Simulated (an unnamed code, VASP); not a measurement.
Two plane-wave programs on Ge

```
CELL_PARAMETERS angstrom
4.77273 0.00000 0.00000
-2.38636 4.13331 0.00000
0.00000 0.00000 2.92568
ATOMIC_POSITIONS crystal
Ge 0.00000 0.00000 0.00000
Ge 0.33333 0.66667 0.50000
Ge 0.66667 0.33333 0.50000
```

Alike in both runs: task relaxation of cell and atoms; functional LDA; k mesh 8 × 8 × 11; occupations fermi-dirac, width 0.1 eV; no spin polarisation.

|  | VASP | unnamed code |
| --- | --- | --- |
| version | VASP 6.6.1 | unnamed code |
| potentials or method | VASP PAW LDA potentials, release 64 (Ge_d), cutoff 600 eV | plane waves (420 eV) with PAW, scalar-relativistic |
| valence electrons in the cell | 42 | 42 |

The unnamed code gave:

```
relaxed volume (Å³/atom)                                     : 17.98
relaxed cell length with the largest relative difference (Å) : 4.795
```

**Question.** Which values does VASP return?

**Answer.** Relaxed volume (Å³/atom): 18.00; relaxed cell length with the largest relative difference (Å): 4.797.

LDA's correlation is that of Perdew and Zunger in VASP and of Perdew and Wang (1992) in the unnamed code.

Time and hardware:

|  | VASP | unnamed code |
| --- | --- | --- |
| wall time | not given | 15 s |
| run on | 1 core | 2 threads |
| processor | AMD EPYC 7R13 | Arm Neoverse V1 |
| launch command | `mpirun -np 1 vasp_std > vasp.out` | not recorded |

Each run was timed once on a host shared with other jobs, which can slow it. The unnamed code's time covers its whole relaxation, of 7 steps. The unnamed code was a development build.
